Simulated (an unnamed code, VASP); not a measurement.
## One calculation of Cu, two programs

INCAR

```
ALGO     = Normal         # electronic algorithm
EDIFF    = 1E-6           # SCF threshold, eV
EDIFFG   = -0.002         # ionic threshold
ENCUT    = 600            # plane-wave cutoff, eV
GGA      = CA             # functional
IBRION   = 2              # ionic algorithm
ISIF     = 3              # what is computed and relaxed
ISMEAR   = 0              # smearing method
LASPH    = T              # aspherical terms in the spheres
LCHARG   = F              # write CHGCAR
LREAL    = F              # projectors in reciprocal space
LWAVE    = F              # write WAVECAR
NELM     = 80             # most SCF steps
NSW      = 100            # ionic steps
PREC     = Accurate       # precision mode
SIGMA    = 0.1            # smearing width, eV
```

File KPOINTS:

```
k-points
0
Gamma
  18 18 18
```

The input POSCAR:

```
Cu
1.0
    0.0000000000      1.7598111927      1.7598111927
    1.7598111927      0.0000000000      1.7598111927
    1.7598111927      1.7598111927      0.0000000000
Cu
1
Direct
    0.0000000000      0.0000000000      0.0000000000
```

Input for the unnamed code:

```yaml
crystal:
  lattice:
    - [0.0, 1.7598111927, 1.7598111927]
    - [1.7598111927, 0.0, 1.7598111927]
    - [1.7598111927, 1.7598111927, 0.0]
  atoms:
    - { symbol: Cu, position: [0.0, 0.0, 0.0] }
basis:
  ecutwfc: 420
kpoints:
  mp_grid: { grid: [18, 18, 18] }
hamiltonian:
  xc: lda
  pseudopotentials: { kind: paw, paw: { folder: soft_1 } }
scf:
  occupations: { method: gaussian, width: 0.1 }
output:
  forces: true
  stress: true
  eigenvalues: true
relax:
  adjacent_minimum: "off"
  f_tol: 0.002
  max_steps: 80
  cell: { stress_tol: 0.02 }
```

Alike in both runs: task relaxation of cell and atoms; functional LDA; k mesh 18 × 18 × 18; occupations gaussian, width 0.1 eV; no spin polarisation.

```csv
,VASP,unnamed code
version,VASP 6.6.1,unnamed code
potentials or method,"VASP PAW LDA potentials, release 64 (Cu), cutoff 600 eV","scalar-relativistic, plane waves, PAW"
valence electrons in the cell,11,19
```

```csv
,VASP,unnamed code,unnamed code less VASP
"gap on the k mesh at the Fermi level, each at its own relaxed structure (eV)",none,none,-
relaxed volume (Å³/atom),10.95,10.89,-0.056
relaxed cell length with the largest relative difference (Å),2.492,2.488,-0.0043
```

LDA's correlation is that of Perdew and Zunger in VASP and of Perdew and Wang (1992) in the unnamed code. A gap of «none» marks a metal or a gap that the smearing closes. VASP's potentials hold 11 valence electrons a cell and the unnamed code's 19, so a difference there can come from the potentials and not from the codes.

Time and hardware:

|  | unnamed code | VASP |
| --- | --- | --- |
| wall time | 7.2 s | not given |
| run on | 3 threads | 1 core |
| processor | Intel Xeon at 2.6 GHz (Ice Lake) | Intel Xeon 6975P-C |
| launch command | `dft run input.yaml --threads 3 --pin off --max-ram 6144MiB --backend cpu --events-out ev --progress --plain --runs-dir out` | `mpirun -np 1 vasp_std > vasp.out` |

Each time is that of a single run on a host shared with other jobs, which can slow it. The unnamed code's time covers its whole relaxation, of 4 steps. The unnamed code was a development build.
